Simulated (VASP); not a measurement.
# As (P4/mmm) in VASP: relaxation of cell and atoms with PBE

Aim: the relaxation of cell and atoms of As with PBE.

Program: VASP 6.6.1. These are calculated values, not measurements. Logs are shortened: lines on timing, memory, paths and dates and some standing lists are left out, and cuts for length are marked.

### Step 1. The cell of the first run

The structure is tetragonal, space group P4/mmm (No. 123). Conventional cell: a = 2.684 Å, b = 2.684 Å, c = 2.856 Å, α = 90.00°, β = 90.00°, γ = 90.00°. Within 3.5 Å of As (site symmetry 4/mmm) lie 6 As at 2.68 to 2.86 Å.

The cell was generated, and may not be a known phase.

### Step 2. Relaxation of cell and atoms, PBE

File INCAR:

```
PREC     = Accurate       # precision mode
ENCUT    = 600            # plane-wave cutoff, eV
EDIFF    = 1E-6           # SCF threshold, eV
ISMEAR   = 0              # smearing method
SIGMA    = 0.1            # smearing width, eV
LREAL    = F              # projectors in reciprocal space
LASPH    = T              # aspherical terms in the spheres
NELM     = 80             # most SCF steps
ALGO     = Normal         # electronic algorithm
ISIF     = 3              # what is computed and relaxed
LWAVE    = F              # write WAVECAR
LCHARG   = F              # write CHGCAR
GGA      = PE             # functional
IBRION   = 2              # ionic algorithm
NSW      = 100            # ionic steps
EDIFFG   = -0.01          # ionic threshold
```

File KPOINTS:

```
regular mesh
0
Gamma
  20 20 20
```

File POSCAR:

```
As
1.0
    2.6836858687      0.0000000000      0.0000000000
    0.0000000000      2.6836858687      0.0000000000
    0.0000000000      0.0000000000      2.8556025469
As
1
Direct
    0.0000000000      0.0000000000      0.0000000000
```

Potentials or basis: VASP PAW PBE potentials, release 64 (As).

Command:

```bash
cat potpaw_PBE.64/As/POTCAR > POTCAR
mpirun -np 1 vasp_std > vasp.out
```

OUTCAR:

```text
PREC = Accurate
   ENCUT = 600
   EDIFF = 1E-6
   ISMEAR = 0
   LREAL = F
   LASPH = T
   NELM = 80
   ISIF = 3
   GGA = PE
   IBRION = 2
   NSW = 100
   EDIFFG = -0.01

 ion  position               nearest neighbor table
   1  0.000  0.000  0.000-

  LATTYP: Found a simple tetragonal cell.
 ALAT       =     2.6836858687
 C/A-ratio  =     1.0640599111

  Lattice vectors:

 A1 = (   2.6836858687,   0.0000000000,   0.0000000000)
 A2 = (   0.0000000000,   2.6836858687,   0.0000000000)
 A3 = (   0.0000000000,   0.0000000000,   2.8556025469)

Analysis of symmetry for initial positions (statically):
=====================================================================
 Subroutine PRICEL returns:
 Original cell was already a primitive cell.

 Routine SETGRP: Setting up the symmetry group for a
 simple tetragonal supercell.

 Subroutine GETGRP returns: Found 16 space group operations
 (whereof 16 operations were pure point group operations)
 out of a pool of 16 trial point group operations.

The static configuration has the point symmetry D_4h.

Analysis of symmetry for dynamics (positions and initial velocities):
=====================================================================
 Subroutine PRICEL returns:
 Original cell was already a primitive cell.

 Routine SETGRP: Setting up the symmetry group for a
 simple tetragonal supercell.

 Subroutine GETGRP returns: Found 16 space group operations
 (whereof 16 operations were pure point group operations)
 out of a pool of 16 trial point group operations.

The dynamic configuration has the point symmetry D_4h.

 Subroutine INISYM returns: Found 16 space group operations
 (whereof 16 operations are pure point group operations),
 and found     1 'primitive' translations

----------------------------------------------------------------------------------------

                                     Primitive cell

  volume of cell :      20.5665

  direct lattice vectors                    reciprocal lattice vectors
     2.683685869  0.000000000  0.000000000     0.372621853  0.000000000  0.000000000
     0.000000000  2.683685869  0.000000000     0.000000000  0.372621853  0.000000000
     0.000000000  0.000000000  2.855602547     0.000000000  0.000000000  0.350188790

  length of vectors
     2.683685869  2.683685869  2.855602547     0.372621853  0.372621853  0.350188790

  position of ions in fractional coordinates (direct lattice)
     0.000000000  0.000000000  0.000000000

  ion indices of the primitive-cell ions
   primitive index   ion index
                 1           1

----------------------------------------------------------------------------------------

 KPOINTS: regular mesh

Automatic generation of k-mesh.
 Grid dimensions read from file:
 generate k-points for:   20   20   20

 Generating k-lattice:

  Cartesian coordinates                     Fractional coordinates (reciprocal lattice)
     0.018631093  0.000000000  0.000000000     0.050000000  0.000000000  0.000000000
     0.000000000  0.018631093  0.000000000     0.000000000  0.050000000  0.000000000
     0.000000000  0.000000000  0.017509439     0.000000000  0.000000000  0.050000000

  Length of vectors
     0.018631093  0.018631093  0.017509439

  Shift w.r.t. Gamma in fractional coordinates (k-lattice)
     0.000000000  0.000000000  0.000000000

 Subroutine IBZKPT returns following result:
 ===========================================

 Found    726 irreducible k-points:

 Following reciprocal coordinates:
            Coordinates               Weight
  0.000000  0.000000  0.000000      1.000000
  0.050000  0.000000  0.000000      4.000000
  0.100000  0.000000  0.000000      4.000000
  0.150000  0.000000  0.000000      4.000000
  0.200000  0.000000  0.000000      4.000000
  0.250000  0.000000  0.000000      4.000000
[... 16 lines left out ...]
  0.150000  0.100000  0.000000      8.000000
  0.200000  0.100000  0.000000      8.000000
 [... further k-points ...]
   k-points           NKPTS =    726   k-points in BZ     NKDIM =    726   number of bands    NBANDS=      6
   number of dos      NEDOS =    301   number of ions     NIONS =      1
   total plane-waves  NPLWV =  13824
   dimension x,y,z NGX =    24 NGY =   24 NGZ =   24
   dimension x,y,z NGXF=    48 NGYF=   48 NGZF=   48
   ions per type =               1
   NGX,Y,Z   is equivalent  to a cutoff of  14.87, 14.87, 13.97 a.u.
   NGXF,Y,Z  is equivalent  to a cutoff of  29.73, 29.73, 27.94 a.u.
 SYSTEM =  unknown system
   PREC   = accura    normal or accurate (medium, high low for compatibility)
   ISTART =      0    job   : 0-new  1-cont  2-samecut
   ICHARG =      2    charge: 1-file 2-atom 10-const
   ISPIN  =      1    spin polarized calculation?
   LNONCOLLINEAR =      F non collinear calculations
   LSORBIT =      F    spin-orbit coupling
   LASPH  =      T    aspherical Exc in radial PAW
   ENCUT  =  600.0 eV  44.10 Ry    6.64 a.u.   5.36  5.36  5.70*2*pi/ulx,y,z
   NELM   =     80;   NELMIN=  2; NELMDL= -5     # of ELM steps
   EDIFF  = 0.1E-05   stopping-criterion for ELM
   LREAL  =      F    real-space projection
   EDIFFG = -.1E-01   stopping-criterion for IOM
   NSW    =    100    number of steps for IOM
   IBRION =      2    ionic relax: 0-MD 1-quasi-New 2-CG
   NFREE  =      1    steps in history (QN), initial steepest desc. (CG)
   ISIF   =      3    stress and relaxation
   ISYM   =      2    0-nonsym 1-usesym 2-fastsym
   POTIM  = 0.5000    time-step for ionic-motion
   TEBEG  =    0.0;   TEEND  =   0.0 temperature during run
   PSTRESS=    0.0 pullay stress
   NELECT =       5.0000    total number of electrons
   NUPDOWN=      -1.0000    fix difference up-down
   EMIN   =  10.00;   EMAX   =-10.00  energy-range for DOS
   EFERMI =   0.00;   METHOD = LEGACY
   ISMEAR =     0;   SIGMA  =   0.10  broadening in eV -4-tet -1-fermi 0-gaus
   EFERMI_NEDOS =   21; number of points for ismear=-14 and -15
   IALGO  =     38    algorithm
   IMIX   =      4    mixing-type and parameters
     AMIX     =   0.40;   BMIX     =  1.00
     AMIX_MAG =   1.60;   BMIX_MAG =  1.00
  volume/ion in A,a.u.               =      20.57       138.79
  Fermi-wavevector in a.u.,A,eV,Ry     =   1.021750  1.930827 14.204104  1.043972
  Thomas-Fermi vector in A             =   2.155391
   LORBIT       =      0    0 simple, 1 ext, 2 COOP (PROOUT), +10 PAW based schemes
   GGA     = PE    functional components
   LHFCALC =     F    Hartree Fock is set to
   AEXX    =    0.0000 exact exchange contribution
   IVDW    =     0    specifies the selected vdW correction
   LEPSILON=     F    determine dielectric tensor
   LRPA    =     F    only Hartree local field effects (RPA)
 conjugate gradient relaxation of ions
 non-spin polarized calculation
 Gauss-broadening in eV      SIGMA  =   0.10
  energy-cutoff  :      600.00
  volume of cell :       20.57
 maximum number of plane-waves:       712
 NGX is ok and might be reduce to    24

--------------------------------------- Ionic step        1  -------------------------------------------

 number of electron       5.0000000 magnetization

 Free energy of the ion-electron system (eV)
  ---------------------------------------------------
  ext. energy  EPLUGINS =         0.00000000
  ---------------------------------------------------
  free energy    TOTEN  =        -4.53205882 eV

  energy without entropy =       -4.52935698  energy(sigma->0) =       -4.53070790

------------------------ aborting loop because EDIFF is reached ----------------------------------------

  FORCE on cell =-STRESS in cart. coord.  units (eV):
  Direction    XX          YY          ZZ          XY          YZ          ZX
  --------------------------------------------------------------------------------------
  -------------------------------------------------------------------------------------
  Total        0.3983681      0.3983681     -0.8430552      0.0000000     -0.0000000      0.0000000
  in kB       31.0337303     31.0337303    -65.6758167      0.0000000     -0.0000000      0.0000000
  external PRESSURE =      -1.2027853 kB  Pullay stress =       0.0000000 kB

 VOLUME and BASIS-vectors are now :
 -----------------------------------------------------------------------------
  energy-cutoff  :      600.00
  volume of cell :       20.57
      direct lattice vectors                 reciprocal lattice vectors
     2.683685869  0.000000000  0.000000000     0.372621853  0.000000000  0.000000000
     0.000000000  2.683685869  0.000000000     0.000000000  0.372621853  0.000000000
     0.000000000  0.000000000  2.855602547     0.000000000  0.000000000  0.350188790
[... 106 lines left out ...]
 POSITION                                       TOTAL-FORCE (eV/Angst)
 -----------------------------------------------------------------------------------
      0.00000      2.73043      2.73000         0.000000     -0.000000      0.000000
 -----------------------------------------------------------------------------------
    total drift:                               -0.000000      0.000000      0.000000

  FREE ENERGIE OF THE ION-ELECTRON SYSTEM (eV)
  ---------------------------------------------------
  free  energy   TOTEN  =        -4.5608607535 eV

  energy  without entropy=       -4.5586484809  energy(sigma->0) =       -4.55975462

--------------------------------------- Ionic step        5  -------------------------------------------

 number of electron       5.0000001 magnetization

 Free energy of the ion-electron system (eV)
  ---------------------------------------------------
  ext. energy  EPLUGINS =         0.00000000
  ---------------------------------------------------
  free energy    TOTEN  =        -4.56088102 eV

  energy without entropy =       -4.55868339  energy(sigma->0) =       -4.55978221

 E-fermi :   5.6358     XC(G=0): -10.2974

 val. band max:        5.6341349811   @ k =   0.4000   0.1000   0.2500
 cond. band min:       5.6456009956   @ k =   0.5000   0.3500   0.3500
 fundamental gap:      0.0114660146
 Fermi energy:         5.6357561420

 k-point     1 :       0.0000    0.0000    0.0000
  band No.  band energies     occupation
      1      -9.1205      2.00000
      2       9.6141      0.00000
      3       9.6141      0.00000
      4       9.6168      0.00000
      5      14.0492      0.00000
      6      14.0503      0.00000

 k-point     2 :       0.0500    0.0000    0.0000
  band No.  band energies     occupation
      1      -9.0758      2.00000
      2       8.9793      0.00000
      3       9.6533      0.00000
      4       9.6560      0.00000
      5      14.0904      0.00000
      6      14.5405      0.00000
[... 181 lines left out ...]
 k-point    23 :       0.1500    0.1000    0.0000
  band No.  band energies     occupation
      1      -8.5434      2.00000
      2       6.3054      0.00000
      3       8.0353      0.00000
      4      10.1164      0.00000
      5      15.0750      0.00000
      6      17.2560      0.00000

 k-point    24 :       0.2000    0.1000    0.0000
  band No.  band energies     occupation
      1      -8.2397      2.00000
      2       4.8270      2.00000
      3       8.2989      0.00000
      4      10.3700      0.00000
      5      15.3757      0.00000
      6      17.5480      0.00000

 [... further k-points ...]
[... 5 lines left out ...]
  --------------------------------------------------------------------------------------
  -------------------------------------------------------------------------------------
  Total        0.0003268      0.0003268      0.0020148      0.0000000      0.0000000     -0.0000000
  in kB        0.0256764      0.0256764      0.1582833      0.0000000      0.0000000     -0.0000000
  external PRESSURE =       0.0698787 kB  Pullay stress =       0.0000000 kB

 VOLUME and BASIS-vectors are now :
 -----------------------------------------------------------------------------
  energy-cutoff  :      600.00
  volume of cell :       20.39
      direct lattice vectors                 reciprocal lattice vectors
     2.732201810  0.000000000  0.000000000     0.366005174 -0.000000000 -0.000000000
    -0.000000000  2.732201810 -0.000000000    -0.000000000  0.366005174  0.000000000
     0.000000000 -0.000000000  2.731982526    -0.000000000  0.000000000  0.366034552

 POSITION                                       TOTAL-FORCE (eV/Angst)
 -----------------------------------------------------------------------------------
      0.00000      0.00000      0.00000         0.000000     -0.000000      0.000000
 -----------------------------------------------------------------------------------
    total drift:                               -0.000000      0.000000      0.000000

  FREE ENERGIE OF THE ION-ELECTRON SYSTEM (eV)
  ---------------------------------------------------
  free  energy   TOTEN  =        -4.5608810250 eV

  energy  without entropy=       -4.5586833916  energy(sigma->0) =       -4.55978221

 reached required accuracy - stopping structural energy minimisation
```

Run time: 2.1 min. Hardware: 1 thread of Intel Xeon 8481C, shared host; peak memory 0.25 GiB.

Results:

```
Free energy                           : -4.5609 eV
Relaxed volume                        : 20.39 Å³/atom
Relaxed cell                          : a = 2.732 Å, b = 2.732 Å, c = 2.732 Å, α = 90.00°, β = 90.00°, γ = 90.00°
Space group after relaxing (to 0.1 Å) : Pm-3m (No. 221)
Energy gained by relaxing             : 28.8 meV/atom
Ionic steps                           : 5
Pressure after relaxing               : 0.0 GPa
Band gap on the k mesh                : zero (an odd number of electrons rules out a gap without spin polarisation)
```

The path:
| step | energy change (eV) | largest force (eV/Å) | pressure (GPa) | volume (Å³) |
| --- | --- | --- | --- | --- |
| 1 | 0.0000 | 0.0000 | -0.12 | 20.57 |
| 2 | -0.0287 | 0.0000 | -0.38 | 20.50 |
| 3 | -0.0287 | 0.0000 | -0.37 | 20.49 |
| 4 | -0.0288 | 0.0000 | 0.17 | 20.35 |
| 5 | -0.0288 | 0.0000 | 0.01 | 20.39 |

Final structure:
```
As
1.0
     2.73220    0.00000    0.00000
     0.00000    2.73220    0.00000
     0.00000    0.00000    2.73198
As
1
Direct
  0.00000 0.00000 0.00000
```

Levels at points of the mesh, in eV from the Fermi level:
| k point | band 1 | band 2 | band 3 | band 4 | band 5 | band 6 |
| --- | --- | --- | --- | --- | --- | --- |
| (0.00, 0.00, 0.00) | -14.76 | 3.98 | 3.98 | 3.98 | 8.41 | 8.41 |
| (0.50, 0.00, 0.00) | -11.75 | -6.74 | 6.16 | 6.17 | 11.02 | 13.88 |
| (0.50, 0.50, 0.00) | -8.63 | -4.17 | -4.17 | 2.59 | 8.22 | 16.05 |
| (0.00, 0.00, 0.50) | -11.75 | -6.74 | 6.16 | 6.16 | 11.02 | 13.88 |
| (0.50, 0.00, 0.50) | -8.63 | -4.17 | -4.17 | 2.59 | 8.21 | 16.05 |
| (0.50, 0.50, 0.50) | -5.21 | -1.82 | -1.82 | -1.82 | 5.94 | 5.94 |

Caveat: an odd number of electrons without spin polarisation forces a metal; a magnetic or distorted state may lie lower.
